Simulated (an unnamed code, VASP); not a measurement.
**LaTaO in VASP and in the unnamed code**

```xyz
3
Lattice="3.4792 0.0000 0.0000 -1.7396 3.0131 0.0000 0.0000 0.0000 6.0148" Properties=species:S:1:pos:R:3 pbc="T T T"
La    0.0000    0.0000    0.0000
Ta    1.7396    1.0044    3.0074
O     0.0000    2.0087    3.0074
```

Change from the starting cell: species swapped into the SrSbPt type (P-6m2, No. 187).

Alike in both runs: functional PBE; k mesh 18 × 18 × 8; occupations gaussian, width 0.1 eV; no spin polarisation.

The unnamed code relaxed the structure, and its values are those at the end. VASP's run is a single point on that final structure, the one shown.

```csv
,VASP,unnamed code
version,VASP 6.6.1,unnamed code
potentials or method,"VASP PAW PBE potentials, release 64 (La, Ta_pv, O)","scalar-relativistic, plane waves, PAW"
plane-wave cutoff (eV),520,420
valence electrons in the cell,28,30
```

The unnamed code gave:

* gap on the k mesh at the Fermi level (eV): none
* pressure (GPa): 0.0

Which values does VASP return?

gap on the k mesh at the Fermi level (eV): none; pressure (GPa): 0.2.

A gap of «none» marks a metal or a gap that the smearing closes. VASP's potentials hold 28 valence electrons a cell and the unnamed code's 30, so a difference there can come from the potentials and not from the codes.

Neither program's run includes spin-orbit coupling.

Run times:

|  | VASP | unnamed code |
| --- | --- | --- |
| wall time | not given | 102 s |
| run on | 1 core | 1 thread |
| processor | AMD EPYC 7R13 (Zen 3) | Arm Neoverse V2 |
| launch command | `mpirun -np 1 vasp_std > vasp.out` | `dft run input.yaml --threads 1 --pin off --max-ram 2560MiB --backend cpu --events-out ev --progress --plain --runs-dir out` |

Each time is that of a single run on a host shared with other jobs, which can slow it. The unnamed code's time covers its whole relaxation, of 4 steps. The unnamed code was a development build.
